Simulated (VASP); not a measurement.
# Sc7As (P-3m1) in VASP: single point with PBE

Aim: the single point of Sc7As with PBE.

Everything below comes from runs of VASP 6.6.1. Logs are shortened: lines on timing, memory, paths and dates and some standing lists are left out, and cuts for length are marked.

## 1. The cell of the first run

It takes space group P-3m1 (No. 164, trigonal). The conventional cell has a = 3.450 Å, b = 3.450 Å, c = 19.124 Å, α = 90.00°, β = 90.00°, γ = 120.00°. Within 4.2 Å of Sc (site symmetry 3m) lie 12 Sc at 3.23 to 3.45 Å. Within 4.3 Å of Sc (site symmetry -3m) lie 12 Sc at 3.28 to 3.45 Å. Within 3.5 Å of Sc (site symmetry 3m) lie 3 As at 2.62 Å and 9 Sc at 3.36 to 3.45 Å. Sc (site symmetry 3m) has 12 Sc at 3.23 to 3.45 Å within 4.2 Å. Within 3.5 Å of As (site symmetry -3m) lie 6 Sc at 2.62 Å and 6 As at 3.45 Å.

## 2. Single point, PBE

Contents of INCAR:

```
SYSTEM = Sc7As
PREC = Accurate
ENCUT = 520
EDIFF = 1E-6
ISMEAR = 0
SIGMA = 0.2
LREAL = .False.
LASPH = .True.
NELM = 100
ALGO = Fast
ISIF = 2
LWAVE = .False.
LCHARG = .True.
GGA = PE
LELF = .True.
LVHAR = .True.
NBANDS = 51
```

Contents of KPOINTS:

```
regular mesh
0
Gamma
  6 6 1
  0 0 0
```

Contents of POSCAR:

```
Sc7As
1.0
    3.4502809304      0.0000000000      0.0000000000
   -1.7251404652      2.9880309359      0.0000000000
    0.0000000000      0.0000000000     19.1235159706
Sc As
7 1
Direct
    0.6666666667      0.3333333333      0.6363977736
    0.0000000000      0.0000000000      0.5000000000
    0.3333333333      0.6666666667      0.3636022264
    0.6666666667      0.3333333333      0.9108376219
    0.3333333333      0.6666666667      0.0891623781
    0.6666666667      0.3333333333      0.2306092558
    0.3333333333      0.6666666667      0.7693907442
    0.0000000000      0.0000000000      0.0000000000
```

Potentials or basis: VASP PAW PBE potentials, release 64 (Sc_sv, As).

Run with:

```sh
> cat potpaw_PBE.64/Sc_sv/POTCAR potpaw_PBE.64/As/POTCAR > POTCAR
> mpirun -np 1 vasp_std > vasp.out
```

OUTCAR:

```text
SYSTEM = Sc7As
   PREC = Accurate
   ENCUT = 520
   EDIFF = 1E-6
   ISMEAR = 0
   LREAL = .False.
   LASPH = .True.
   NELM = 100
   ISIF = 2
   GGA = PE

 ion  position               nearest neighbor table
   1  0.667  0.333  0.636-   7 3.23   7 3.23   7 3.23   2 3.28   2 3.28   2 3.28
   2  0.000  0.000  0.500-   1 3.28   3 3.28   3 3.28   1 3.28   1 3.28   3 3.28
   3  0.333  0.667  0.364-   6 3.23   6 3.23   6 3.23   2 3.28   2 3.28   2 3.28
   4  0.667  0.333  0.911-   8 2.62   8 2.62   8 2.62   7 3.36   7 3.36   7 3.36
   5  0.333  0.667  0.089-   8 2.62   8 2.62   8 2.62   6 3.36   6 3.36   6 3.36
   6  0.667  0.333  0.231-   3 3.23   3 3.23   3 3.23   5 3.36   5 3.36   5 3.36
   7  0.333  0.667  0.769-   1 3.23   1 3.23   1 3.23   4 3.36   4 3.36   4 3.36
   8  0.000  0.000  0.000-   4 2.62   5 2.62   5 2.62   4 2.62   4 2.62   5 2.62

  LATTYP: Found a hexagonal cell.
 ALAT       =     3.4502809304
 C/A-ratio  =     5.5425967787

  Lattice vectors:

 A1 = (   3.4502809304,   0.0000000000,   0.0000000000)
 A2 = (  -1.7251404652,   2.9880309359,   0.0000000000)
 A3 = (   0.0000000000,   0.0000000000,  19.1235159706)

Analysis of symmetry for initial positions (statically):
=====================================================================
 Subroutine PRICEL returns:
 Original cell was already a primitive cell.

 Routine SETGRP: Setting up the symmetry group for a
 hexagonal supercell.

 Subroutine GETGRP returns: Found 12 space group operations
 (whereof 12 operations were pure point group operations)
 out of a pool of 24 trial point group operations.

The static configuration has the point symmetry D_3d.

Analysis of symmetry for dynamics (positions and initial velocities):
=====================================================================
 Subroutine PRICEL returns:
 Original cell was already a primitive cell.

 Routine SETGRP: Setting up the symmetry group for a
 hexagonal supercell.

 Subroutine GETGRP returns: Found 12 space group operations
 (whereof 12 operations were pure point group operations)
 out of a pool of 24 trial point group operations.

The dynamic configuration has the point symmetry D_3d.

 Subroutine INISYM returns: Found 12 space group operations
 (whereof 12 operations are pure point group operations),
 and found     1 'primitive' translations

----------------------------------------------------------------------------------------

                                     Primitive cell

  volume of cell :     197.1548

  direct lattice vectors                    reciprocal lattice vectors
     3.450280930  0.000000000  0.000000000     0.289831472  0.167334278  0.000000000
    -1.725140465  2.988030936  0.000000000     0.000000000  0.334668556  0.000000000
     0.000000000  0.000000000 19.123515971     0.000000000  0.000000000  0.052291639

  length of vectors
     3.450280930  3.450280930 19.123515971     0.334668556  0.334668556  0.052291639

  position of ions in fractional coordinates (direct lattice)
     0.666666667  0.333333333  0.636397774
     0.000000000  0.000000000  0.500000000
     0.333333333  0.666666667  0.363602226
     0.666666667  0.333333333  0.910837622
     0.333333333  0.666666667  0.089162378
     0.666666667  0.333333333  0.230609256
     0.333333333  0.666666667  0.769390744
     0.000000000  0.000000000  0.000000000

  ion indices of the primitive-cell ions
   primitive index   ion index
                 1           1
                 2           2
                 3           3
                 4           4
                 5           5
                 6           6
                 7           7
                 8           8

----------------------------------------------------------------------------------------

 KPOINTS: regular mesh

Automatic generation of k-mesh.
 Grid dimensions read from file:
 generate k-points for:    6    6    1

 Generating k-lattice:

  Cartesian coordinates                     Fractional coordinates (reciprocal lattice)
     0.048305245  0.027889046  0.000000000     0.166666667  0.000000000  0.000000000
     0.000000000  0.055778093  0.000000000     0.000000000  0.166666667  0.000000000
     0.000000000  0.000000000  0.052291639     0.000000000  0.000000000  1.000000000

  Length of vectors
     0.055778093  0.055778093  0.052291639

  Shift w.r.t. Gamma in fractional coordinates (k-lattice)
     0.000000000  0.000000000  0.000000000

 Subroutine IBZKPT returns following result:
 ===========================================

 Found      7 irreducible k-points:

 Following reciprocal coordinates:
            Coordinates               Weight
  0.000000  0.000000  0.000000      1.000000
  0.166667  0.000000  0.000000      6.000000
  0.333333  0.000000  0.000000      6.000000
  0.500000  0.000000  0.000000      3.000000
  0.166667  0.166667  0.000000      6.000000
  0.333333  0.166667  0.000000     12.000000
  0.333333  0.333333  0.000000      2.000000
   k-points           NKPTS =      7   k-points in BZ     NKDIM =      7   number of bands    NBANDS=     51
   number of dos      NEDOS =    301   number of ions     NIONS =      8
   total plane-waves  NPLWV = 112896
   dimension x,y,z NGX =    28 NGY =   28 NGZ =  144
   dimension x,y,z NGXF=    56 NGYF=   56 NGZF=  288
   ions per type =               7   1
   NGX,Y,Z   is equivalent  to a cutoff of  13.49, 13.49, 12.52 a.u.
   NGXF,Y,Z  is equivalent  to a cutoff of  26.98, 26.98, 25.04 a.u.
 SYSTEM =  Sc7As
   PREC   = accura    normal or accurate (medium, high low for compatibility)
   ISTART =      0    job   : 0-new  1-cont  2-samecut
   ICHARG =      2    charge: 1-file 2-atom 10-const
   ISPIN  =      1    spin polarized calculation?
   LNONCOLLINEAR =      F non collinear calculations
   LSORBIT =      F    spin-orbit coupling
   LASPH  =      T    aspherical Exc in radial PAW
   ENCUT  =  520.0 eV  38.22 Ry    6.18 a.u.   6.42  6.42 35.56*2*pi/ulx,y,z
   NELM   =    100;   NELMIN=  2; NELMDL= -5     # of ELM steps
   EDIFF  = 0.1E-05   stopping-criterion for ELM
   LREAL  =      F    real-space projection
   EDIFFG = 0.1E-04   stopping-criterion for IOM
   NSW    =      0    number of steps for IOM
   IBRION =     -1    ionic relax: 0-MD 1-quasi-New 2-CG
   NFREE  =      0    steps in history (QN), initial steepest desc. (CG)
   ISIF   =      2    stress and relaxation
   ISYM   =      2    0-nonsym 1-usesym 2-fastsym
   POTIM  = 0.5000    time-step for ionic-motion
   TEBEG  =    0.0;   TEEND  =   0.0 temperature during run
   PSTRESS=    0.0 pullay stress
   NELECT =      82.0000    total number of electrons
   NUPDOWN=      -1.0000    fix difference up-down
   EMIN   =  10.00;   EMAX   =-10.00  energy-range for DOS
   EFERMI =   0.00;   METHOD = LEGACY
   ISMEAR =     0;   SIGMA  =   0.20  broadening in eV -4-tet -1-fermi 0-gaus
   EFERMI_NEDOS =   21; number of points for ismear=-14 and -15
   IALGO  =     68    algorithm
   IMIX   =      4    mixing-type and parameters
     AMIX     =   0.40;   BMIX     =  1.00
     AMIX_MAG =   1.60;   BMIX_MAG =  1.00
  volume/ion in A,a.u.               =      24.64       166.31
  Fermi-wavevector in a.u.,A,eV,Ry     =   1.222016  2.309276 20.317906  1.493324
  Thomas-Fermi vector in A             =   2.357178
   LORBIT       =      0    0 simple, 1 ext, 2 COOP (PROOUT), +10 PAW based schemes
   GGA     = PE    functional components
   LHFCALC =     F    Hartree Fock is set to
   AEXX    =    0.0000 exact exchange contribution
   IVDW    =     0    specifies the selected vdW correction
   LEPSILON=     F    determine dielectric tensor
   LRPA    =     F    only Hartree local field effects (RPA)
 non-spin polarized calculation
 RMM-DIIS sequential band-by-band and
 Gauss-broadening in eV      SIGMA  =   0.20
  energy-cutoff  :      520.00
  volume of cell :      197.15
 maximum number of plane-waves:      5355
 NGX is ok and might be reduce to    28

 number of electron      81.9999998 magnetization

 Free energy of the ion-electron system (eV)
  ---------------------------------------------------
  ext. energy  EPLUGINS =         0.00000000
  ---------------------------------------------------
  free energy    TOTEN  =       -50.08936088 eV

  energy without entropy =      -49.80887871  energy(sigma->0) =      -49.94911980

 E-fermi :   3.7106     XC(G=0):  -9.7932

 val. band max:        3.6679204379   @ k =   0.5000   0.0000   0.0000
 cond. band min:       3.7565821140   @ k =   0.3333   0.1667   0.0000
 fundamental gap:      0.0886616761
 Fermi energy:         3.7106447323

 k-point     1 :       0.0000    0.0000    0.0000
  band No.  band energies     occupation
      1     -45.9743      2.00000
      2     -45.8983      2.00000
      3     -45.8973      2.00000
      4     -45.8579      2.00000
      5     -45.8553      2.00000
      6     -45.6014      2.00000
[... 43 lines left out ...]
     50       5.2834      0.00000
     51       5.3210      0.00000

 k-point     2 :       0.1667    0.0000    0.0000
  band No.  band energies     occupation
      1     -45.9687      2.00000
      2     -45.8919      2.00000
      3     -45.8912      2.00000
      4     -45.8547      2.00000
      5     -45.8526      2.00000
      6     -45.5960      2.00000
[... 43 lines left out ...]
     50       5.3858      0.00000
     51       5.4704      0.00000

 k-point     3 :       0.3333    0.0000    0.0000
  band No.  band energies     occupation
      1     -45.9575      2.00000
      2     -45.8786      2.00000
      3     -45.8784      2.00000
      4     -45.8487      2.00000
      5     -45.8477      2.00000
      6     -45.5851      2.00000
[... 43 lines left out ...]
     50       5.2565      0.00000
     51       5.4236      0.00000

 k-point     4 :       0.5000    0.0000    0.0000
  band No.  band energies     occupation
      1     -45.9520      2.00000
      2     -45.8715      2.00000
      3     -45.8715      2.00000
      4     -45.8461      2.00000
      5     -45.8457      2.00000
      6     -45.5795      2.00000
[... 43 lines left out ...]
     50       5.1828      0.00000
     51       5.3529      0.00000

 k-point     5 :       0.1667    0.1667    0.0000
  band No.  band energies     occupation
      1     -45.9603      2.00000
      2     -45.8820      2.00000
      3     -45.8817      2.00000
      4     -45.8501      2.00000
      5     -45.8488      2.00000
      6     -45.5878      2.00000
[... 43 lines left out ...]
     50       5.1695      0.00000
     51       5.4494      0.00000

 k-point     6 :       0.3333    0.1667    0.0000
  band No.  band energies     occupation
      1     -45.9520      2.00000
      2     -45.8715      2.00000
      3     -45.8715      2.00000
      4     -45.8460      2.00000
      5     -45.8457      2.00000
      6     -45.5794      2.00000
[... 43 lines left out ...]
     50       4.7428      0.00000
     51       5.4925      0.00000

 k-point     7 :       0.3333    0.3333    0.0000
  band No.  band energies     occupation
      1     -45.9492      2.00000
      2     -45.8679      2.00000
      3     -45.8679      2.00000
      4     -45.8449      2.00000
      5     -45.8449      2.00000
      6     -45.5761      2.00000
[... 43 lines left out ...]
     50       4.3911      0.00000
     51       5.8370      0.00000

------------------------ aborting loop because EDIFF is reached ----------------------------------------

  FORCE on cell =-STRESS in cart. coord.  units (eV):
  Direction    XX          YY          ZZ          XY          YZ          ZX
  --------------------------------------------------------------------------------------
  -------------------------------------------------------------------------------------
  Total        0.2277275      0.2277275     -0.0308003      0.0000000      0.0000000      0.0000000
  in kB        1.8506268      1.8506268     -0.2502986      0.0000000      0.0000000      0.0000000
  external PRESSURE =       1.1503184 kB  Pullay stress =       0.0000000 kB

 VOLUME and BASIS-vectors are now :
 -----------------------------------------------------------------------------
  energy-cutoff  :      520.00
  volume of cell :      197.15
      direct lattice vectors                 reciprocal lattice vectors
     3.450280930  0.000000000  0.000000000     0.289831472  0.167334278  0.000000000
    -1.725140465  2.988030936  0.000000000     0.000000000  0.334668556  0.000000000
     0.000000000  0.000000000 19.123515971     0.000000000  0.000000000  0.052291639

 POSITION                                       TOTAL-FORCE (eV/Angst)
 -----------------------------------------------------------------------------------
      1.72514      0.99601     12.17016        -0.000000      0.000000     -0.016004
      0.00000      0.00000      9.56176        -0.000000      0.000000      0.000000
     -0.00000      1.99202      6.95335         0.000000     -0.000000      0.016004
      1.72514      0.99601     17.41842        -0.000000      0.000000     -0.084626
     -0.00000      1.99202      1.70510         0.000000     -0.000000      0.084626
      1.72514      0.99601      4.41006         0.000000      0.000000     -0.005131
     -0.00000      1.99202     14.71346        -0.000000     -0.000000      0.005131
      0.00000      0.00000      0.00000        -0.000000      0.000000      0.000000
 -----------------------------------------------------------------------------------
    total drift:                                0.000000     -0.000000      0.000000

  FREE ENERGIE OF THE ION-ELECTRON SYSTEM (eV)
  ---------------------------------------------------
  free  energy   TOTEN  =       -50.0893608817 eV

  energy  without entropy=      -49.8088787089  energy(sigma->0) =      -49.94911980
```

It took 85 s on 1 thread of Intel Xeon 6975P-C (Granite Rapids), shared host; peak memory 0.35 GiB.

What came out:

```yaml
Free_energy: -50.0894 eV
Pressure: 0.1 GPa
Largest_force: 0.085 eV/Å
Band_gap_on_the_k_mesh: zero (bands 41 and 42 overlap by 1.04 eV)
```

Forces on the atoms (eV/Å):
```
Sc   0.000  0.000 -0.016
Sc   0.000  0.000  0.000
Sc   0.000  0.000  0.016
Sc   0.000  0.000 -0.085
Sc   0.000  0.000  0.085
Sc   0.000  0.000 -0.005
Sc   0.000  0.000  0.005
As   0.000  0.000  0.000
```

Stress tensor (GPa, compression positive):
```
 0.19  0.00  0.00
 0.00  0.19  0.00
 0.00  0.00 -0.03
```

The gap in the log of VASP goes by the Fermi energy; the results here count the filled bands.